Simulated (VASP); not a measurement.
Write the native input for VASP 6.6.1 that does the following.

```yaml
Task: single point
Functional: PBE
Dispersion: D3(BJ)
Potentials_or_basis: VASP PAW PBE potentials, release 64 (Pt, S, Te)
Cutoff: 400 eV
k_mesh: 6 × 6 × 1
Occupations: gaussian, width 0.1 eV
Spin: no spin polarisation
Dipole_correction: yes
Further_INCAR_settings: ALGO = Normal; EDIFF = 1e-06; NBANDS = 18; NELMDL = -8
```

The structure of TePtS lies in POSCAR:

```
TePtS
1.0
    3.7673839239      0.0000000000      0.0000000000
   -1.8836919620      3.2626501839      0.0000000000
    0.0000000000      0.0000000000     32.0000000000
Pt S Te
1 1 1
Direct
    0.0000000000      0.0000000000      0.5026838448
    0.3333333333      0.6666666667      0.5401550927
    0.6666666667      0.3333333333      0.4571610625
```

The input as run:

INCAR

```
ALGO = Normal
DIPOL = 0.5 0.5 0.500
EDIFF = 1E-6
ENCUT = 400
GGA = PE
GGA_COMPAT = F
IDIPOL = 3
ISIF = 2
ISMEAR = 0
IVDW = 12
LASPH = T
LCHARG = T
LDIPOL = T
LELF = T
LREAL = F
LVACPOTAV = T
LVHAR = T
LWAVE = F
NBANDS = 18
NELM = 120
NELMDL = -8
PREC = Accurate
SIGMA = 0.1
```

KPOINTS

```
k-points
0
Gamma
  6 6 1
```

Potentials or basis: VASP PAW PBE potentials, release 64 (Pt, S, Te).

Command:

```bash
$ cat potpaw_PBE.64/Pt/POTCAR potpaw_PBE.64/S/POTCAR potpaw_PBE.64/Te/POTCAR > POTCAR
$ mpirun -np 1 vasp_std > vasp.out
```

Results of the run:

The largest force is 0.032 eV/Å and the band gap on the k mesh is 0.90 eV (least direct gap 1.49 eV). The dispersion energy per atom is -0.310 eV.

Caveat: spin-orbit coupling is left out, which moves the levels of the heavy elements.

Wall time 120 s on 1 thread of Intel Xeon 8481C (shared host), peak memory 0.42 GiB.
